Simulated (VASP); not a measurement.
# MgI2 (P-3m1) in VASP: a series of runs

Runs on MgI2. Level: PBE. Tasks: relaxation of the atoms.

Everything below comes from runs of VASP 6.6.1. Logs are shortened: lines on timing, memory, paths and dates and some standing lists are left out, and cuts for length are marked.

**1. The cell of the first run**

It takes space group P-3m1 (No. 164, trigonal). The conventional cell has a = 4.207 Å, b = 4.207 Å, c = 7.812 Å, α = 90.00°, β = 90.00°, γ = 120.00°. Mg (site symmetry -3m) has 6 I at 2.95 Å within 3.9 Å. Within 3.9 Å of I (site symmetry 3m) lie 3 Mg at 2.95 Å.

**2. Relaxation of the atoms, PBE (engineering shear strain xz +0.0000, normal strain along z +0.0000)**

INCAR reads:

```
PREC = Accurate
ENCUT = 520
EDIFF = 1E-6
ISMEAR = 0
SIGMA = 0.05
LREAL = F
LASPH = T
NELM = 80
ALGO = Normal
ISIF = 2
LWAVE = F
LCHARG = F
GGA = PE
IBRION = 2
NSW = 50
EDIFFG = -0.01
```

KPOINTS reads:

```
regular mesh
0
Gamma
  6 6 4
```

POSCAR reads:

```
MgI2
1.0
    4.2072027146      0.0000000000      0.0000000000
   -2.1036013573      3.6435444297      0.0000000000
    0.0000000000      0.0000000000      7.8117229395
Mg I
1 2
Direct
    0.0000000000      0.0000000000      0.0000000000
    0.3333333333      0.6666666667      0.7858667836
    0.6666666667      0.3333333333      0.2141332164
```

Potentials or basis: VASP PAW PBE potentials, release 64 (Mg, I).

Launch:

```bash
$ cat potpaw_PBE.64/Mg/POTCAR potpaw_PBE.64/I/POTCAR > POTCAR
$ mpirun -np 1 vasp_std > vasp.out
```

OUTCAR:

```text
PREC = Accurate
   ENCUT = 520
   EDIFF = 1E-6
   ISMEAR = 0
   LREAL = F
   LASPH = T
   NELM = 80
   ISIF = 2
   GGA = PE
   IBRION = 2
   NSW = 50
   EDIFFG = -0.01

 ion  position               nearest neighbor table
   1  0.000  0.000  0.000-   2 2.95   3 2.95   2 2.95   3 2.95   3 2.95   2 2.95
   2  0.333  0.667  0.786-   1 2.95   1 2.95   1 2.95
   3  0.667  0.333  0.214-   1 2.95   1 2.95   1 2.95

  LATTYP: Found a hexagonal cell.
 ALAT       =     4.2072027146
 C/A-ratio  =     1.8567498334

  Lattice vectors:

 A1 = (   4.2072027146,   0.0000000000,   0.0000000000)
 A2 = (  -2.1036013573,   3.6435444297,   0.0000000000)
 A3 = (   0.0000000000,   0.0000000000,   7.8117229395)

Analysis of symmetry for initial positions (statically):
=====================================================================
 Subroutine PRICEL returns:
 Original cell was already a primitive cell.

 Routine SETGRP: Setting up the symmetry group for a
 hexagonal supercell.

 Subroutine GETGRP returns: Found 12 space group operations
 (whereof 12 operations were pure point group operations)
 out of a pool of 24 trial point group operations.

The static configuration has the point symmetry D_3d.

Analysis of symmetry for dynamics (positions and initial velocities):
=====================================================================
 Subroutine PRICEL returns:
 Original cell was already a primitive cell.

 Routine SETGRP: Setting up the symmetry group for a
 hexagonal supercell.

 Subroutine GETGRP returns: Found 12 space group operations
 (whereof 12 operations were pure point group operations)
 out of a pool of 24 trial point group operations.

The dynamic configuration has the point symmetry D_3d.

 Subroutine INISYM returns: Found 12 space group operations
 (whereof 12 operations are pure point group operations),
 and found     1 'primitive' translations

----------------------------------------------------------------------------------------

                                     Primitive cell

  volume of cell :     119.7469

  direct lattice vectors                    reciprocal lattice vectors
     4.207202715  0.000000000  0.000000000     0.237687620  0.137229011  0.000000000
    -2.103601357  3.643544430  0.000000000     0.000000000  0.274458023  0.000000000
     0.000000000  0.000000000  7.811722940     0.000000000  0.000000000  0.128012733

  length of vectors
     4.207202715  4.207202715  7.811722940     0.274458023  0.274458023  0.128012733

  position of ions in fractional coordinates (direct lattice)
     0.000000000  0.000000000  0.000000000
     0.333333333  0.666666667  0.785866784
     0.666666667  0.333333333  0.214133216

  ion indices of the primitive-cell ions
   primitive index   ion index
                 1           1
                 2           2
                 3           3

----------------------------------------------------------------------------------------

 KPOINTS: regular mesh

Automatic generation of k-mesh.
 Grid dimensions read from file:
 generate k-points for:    6    6    4

 Generating k-lattice:

  Cartesian coordinates                     Fractional coordinates (reciprocal lattice)
     0.039614603  0.022871502  0.000000000     0.166666667  0.000000000  0.000000000
     0.000000000  0.045743004  0.000000000     0.000000000  0.166666667  0.000000000
     0.000000000  0.000000000  0.032003183     0.000000000  0.000000000  0.250000000

  Length of vectors
     0.045743004  0.045743004  0.032003183

  Shift w.r.t. Gamma in fractional coordinates (k-lattice)
     0.000000000  0.000000000  0.000000000

 Subroutine IBZKPT returns following result:
 ===========================================

 Found     24 irreducible k-points:

 Following reciprocal coordinates:
            Coordinates               Weight
  0.000000  0.000000  0.000000      1.000000
  0.166667  0.000000  0.000000      6.000000
  0.333333 -0.000000  0.000000      6.000000
  0.500000 -0.000000  0.000000      3.000000
  0.166667  0.166667  0.000000      6.000000
  0.333333  0.166667  0.000000     12.000000
[... 16 lines left out ...]
  0.333333  0.166667  0.500000     12.000000
  0.333333  0.333333  0.500000      2.000000
   k-points           NKPTS =     24   k-points in BZ     NKDIM =     24   number of bands    NBANDS=     12
   number of dos      NEDOS =    301   number of ions     NIONS =      3
   total plane-waves  NPLWV =  61440
   dimension x,y,z NGX =    32 NGY =   32 NGZ =   60
   dimension x,y,z NGXF=    64 NGYF=   64 NGZF=  120
   ions per type =               1   2
   NGX,Y,Z   is equivalent  to a cutoff of  12.64, 12.64, 12.77 a.u.
   NGXF,Y,Z  is equivalent  to a cutoff of  25.29, 25.29, 25.54 a.u.
 SYSTEM =  unknown system
   PREC   = accura    normal or accurate (medium, high low for compatibility)
   ISTART =      0    job   : 0-new  1-cont  2-samecut
   ICHARG =      2    charge: 1-file 2-atom 10-const
   ISPIN  =      1    spin polarized calculation?
   LNONCOLLINEAR =      F non collinear calculations
   LSORBIT =      F    spin-orbit coupling
   LASPH  =      T    aspherical Exc in radial PAW
   ENCUT  =  520.0 eV  38.22 Ry    6.18 a.u.   7.82  7.82 14.52*2*pi/ulx,y,z
   NELM   =     80;   NELMIN=  2; NELMDL= -5     # of ELM steps
   EDIFF  = 0.1E-05   stopping-criterion for ELM
   LREAL  =      F    real-space projection
   EDIFFG = -.1E-01   stopping-criterion for IOM
   NSW    =     50    number of steps for IOM
   IBRION =      2    ionic relax: 0-MD 1-quasi-New 2-CG
   NFREE  =      1    steps in history (QN), initial steepest desc. (CG)
   ISIF   =      2    stress and relaxation
   ISYM   =      2    0-nonsym 1-usesym 2-fastsym
   POTIM  = 0.5000    time-step for ionic-motion
   TEBEG  =    0.0;   TEEND  =   0.0 temperature during run
   PSTRESS=    0.0 pullay stress
   NELECT =      16.0000    total number of electrons
   NUPDOWN=      -1.0000    fix difference up-down
   EMIN   =  10.00;   EMAX   =-10.00  energy-range for DOS
   EFERMI =   0.00;   METHOD = LEGACY
   ISMEAR =     0;   SIGMA  =   0.05  broadening in eV -4-tet -1-fermi 0-gaus
   EFERMI_NEDOS =   21; number of points for ismear=-14 and -15
   IALGO  =     38    algorithm
   IMIX   =      4    mixing-type and parameters
     AMIX     =   0.40;   BMIX     =  1.00
     AMIX_MAG =   1.60;   BMIX_MAG =  1.00
  volume/ion in A,a.u.               =      39.92       269.36
  Fermi-wavevector in a.u.,A,eV,Ry     =   0.836938  1.581584  9.530412  0.700466
  Thomas-Fermi vector in A             =   1.950745
   LORBIT       =      0    0 simple, 1 ext, 2 COOP (PROOUT), +10 PAW based schemes
   GGA     = PE    functional components
   LHFCALC =     F    Hartree Fock is set to
   AEXX    =    0.0000 exact exchange contribution
   IVDW    =     0    specifies the selected vdW correction
   LEPSILON=     F    determine dielectric tensor
   LRPA    =     F    only Hartree local field effects (RPA)
 conjugate gradient relaxation of ions
 non-spin polarized calculation
 Gauss-broadening in eV      SIGMA  =   0.05
  energy-cutoff  :      520.00
  volume of cell :      119.75
 maximum number of plane-waves:      3251
 NGX is ok and might be reduce to    32

 number of electron      16.0000000 magnetization

 Free energy of the ion-electron system (eV)
  ---------------------------------------------------
  ext. energy  EPLUGINS =         0.00000000
  ---------------------------------------------------
  free energy    TOTEN  =        -7.73885333 eV

  energy without entropy =       -7.73885333  energy(sigma->0) =       -7.73885333

 E-fermi :   1.1600     XC(G=0):  -7.4359

 val. band max:        0.9234085772   @ k =   0.0000   0.0000   0.0000
 cond. band min:       4.5321073792   @ k =   0.5000  -0.0000   0.5000
 fundamental gap:      3.6086988020
 Fermi energy:         1.1600229485

 k-point     1 :       0.0000    0.0000    0.0000
  band No.  band energies     occupation
      1     -10.8264      2.00000
      2     -10.2912      2.00000
      3      -2.0690      2.00000
      4       0.6379      2.00000
      5       0.6379      2.00000
      6       0.6436      2.00000
      7       0.9234      2.00000
      8       0.9234      2.00000
      9       4.6320      0.00000
     10       5.8215      0.00000
     11       7.6178      0.00000
     12       7.6179      0.00000

 k-point     2 :       0.1667    0.0000    0.0000
  band No.  band energies     occupation
      1     -10.7009      2.00000
      2     -10.2206      2.00000
      3      -1.9413      2.00000
      4      -0.3132      2.00000
      5       0.1708      2.00000
      6       0.3552      2.00000
      7       0.6699      2.00000
      8       0.8579      2.00000
      9       5.4038      0.00000
     10       6.3538      0.00000
     11       7.1154      0.00000
     12       8.0313      0.00000

 k-point     3 :       0.3333   -0.0000    0.0000
  band No.  band energies     occupation
      1     -10.4073      2.00000
      2     -10.0901      2.00000
      3      -2.0201      2.00000
      4      -1.4194      2.00000
      5      -0.5839      2.00000
      6      -0.0513      2.00000
      7       0.5168      2.00000
      8       0.6442      2.00000
      9       5.0056      0.00000
     10       6.4106      0.00000
     11       7.1084      0.00000
     12       8.2492      0.00000

 k-point     4 :       0.5000   -0.0000    0.0000
  band No.  band energies     occupation
      1     -10.2097      2.00000
      2     -10.0565      2.00000
      3      -2.4171      2.00000
      4      -1.7525      2.00000
      5      -0.4530      2.00000
      6      -0.2191      2.00000
      7       0.2859      2.00000
      8       0.5324      2.00000
      9       4.5863      0.00000
     10       6.3663      0.00000
     11       6.7131      0.00000
     12       8.1920      0.00000

 k-point     5 :       0.1667    0.1667    0.0000
  band No.  band energies     occupation
      1     -10.4895      2.00000
      2     -10.1188      2.00000
      3      -1.8677      2.00000
      4      -0.9995      2.00000
      5      -0.7373      2.00000
      6       0.1522      2.00000
      7       0.3084      2.00000
      8       0.6593      2.00000
      9       5.6512      0.00000
     10       6.8819      0.00000
     11       7.4943      0.00000
     12       7.8043      0.00000
[... 228 lines left out ...]
      1     -10.2001      2.00000
      2     -10.0661      2.00000
      3      -2.4417      2.00000
      4      -1.8419      2.00000
      5      -0.2354      2.00000
      6      -0.1878      2.00000
      7       0.2950      2.00000
      8       0.4864      2.00000
      9       4.5321      0.00000
     10       6.3615      0.00000
     11       6.6805      0.00000
     12       7.2386      0.00000

 k-point    22 :       0.1667    0.1667    0.5000
  band No.  band energies     occupation
      1     -10.4703      2.00000
      2     -10.1418      2.00000
      3      -1.8282      2.00000
      4      -1.0765      2.00000
      5      -0.5519      2.00000
      6       0.2034      2.00000
      7       0.2265      2.00000
      8       0.4982      2.00000
      9       5.6103      0.00000
     10       6.7852      0.00000
     11       7.6067      0.00000
     12       7.7987      0.00000

 k-point    23 :       0.3333    0.1667    0.5000
  band No.  band energies     occupation
      1     -10.2124      2.00000
      2     -10.0563      2.00000
      3      -2.2111      2.00000
      4      -1.6289      2.00000
      5      -0.7944      2.00000
      6      -0.3632      2.00000
      7       0.1991      2.00000
      8       0.4486      2.00000
      9       5.2097      0.00000
     10       6.7248      0.00000
     11       7.3413      0.00000
     12       7.8233      0.00000

 k-point    24 :       0.3333    0.3333    0.5000
  band No.  band energies     occupation
      1     -10.0747      2.00000
      2     -10.0747      2.00000
      3      -2.0638      2.00000
      4      -1.4323      2.00000
      5      -1.4323      2.00000
      6      -0.9151      2.00000
      7       0.3333      2.00000
      8       0.3333      2.00000
      9       5.5189      0.00000
     10       7.0275      0.00000
     11       7.0275      0.00000
     12       8.5363      0.00000

------------------------ aborting loop because EDIFF is reached ----------------------------------------

  FORCE on cell =-STRESS in cart. coord.  units (eV):
  Direction    XX          YY          ZZ          XY          YZ          ZX
  --------------------------------------------------------------------------------------
  -------------------------------------------------------------------------------------
  Total       -0.0360326     -0.0360326     -0.0255570      0.0000000     -0.0000000      0.0000000
  in kB       -0.4821057     -0.4821057     -0.3419447      0.0000000     -0.0000000      0.0000000
  external PRESSURE =      -0.4353854 kB  Pullay stress =       0.0000000 kB

 VOLUME and BASIS-vectors are now :
 -----------------------------------------------------------------------------
  energy-cutoff  :      520.00
  volume of cell :      119.75
      direct lattice vectors                 reciprocal lattice vectors
     4.207202715  0.000000000  0.000000000     0.237687620  0.137229011  0.000000000
    -2.103601357  3.643544430  0.000000000     0.000000000  0.274458023  0.000000000
     0.000000000  0.000000000  7.811722940     0.000000000  0.000000000  0.128012733

 POSITION                                       TOTAL-FORCE (eV/Angst)
 -----------------------------------------------------------------------------------
      0.00000      0.00000      0.00000         0.000000      0.000000      0.000000
     -0.00000      2.42903      6.13897        -0.000000     -0.000000      0.009883
      2.10360      1.21451      1.67275         0.000000      0.000000     -0.009883
 -----------------------------------------------------------------------------------
    total drift:                               -0.000000      0.000000     -0.000000

  FREE ENERGIE OF THE ION-ELECTRON SYSTEM (eV)
  ---------------------------------------------------
  free  energy   TOTEN  =        -7.7388533266 eV

  energy  without entropy=       -7.7388533266  energy(sigma->0) =       -7.73885333

 reached required accuracy - stopping structural energy minimisation
```

It took 18 s on 1 thread of AMD EPYC 9R45 (Zen 5), shared host; peak memory 0.21 GiB.

Results:

```yaml
Free_energy: -7.7389 eV
Pressure_after_relaxing: 0.0 GPa
Largest_force_after_relaxing: 0.010 eV/Å
Band_gap_on_the_k_mesh: 3.61 eV (least direct gap 3.71 eV)
```

Forces on the atoms (eV/Å):
```
Mg   0.000  0.000  0.000
I    0.000  0.000  0.010
I    0.000  0.000 -0.010
```

Final structure:
```xyz
3
Lattice="4.2072 0.0000 0.0000 -2.1036 3.6435 0.0000 0.0000 0.0000 7.8117" Properties=species:S:1:pos:R:3 pbc="T T T"
Mg    0.0000    0.0000    0.0000
I     0.0000    2.4290    6.1390
I     2.1036    1.2145    1.6727
```

Caveat: the cell differs from its parent crystal (engineering shear strain xz +0.0000, normal strain along z +0.0000); the relaxation stopped at its first step, so nothing moved; spin-orbit coupling is left out, which moves the levels of the heavy elements; this functional lacks dispersion, which binds layers or chains, so the pressure and a relaxed spacing across them are unreliable. A k mesh can miss the band edges.

(Continued in part 2 of 2.)
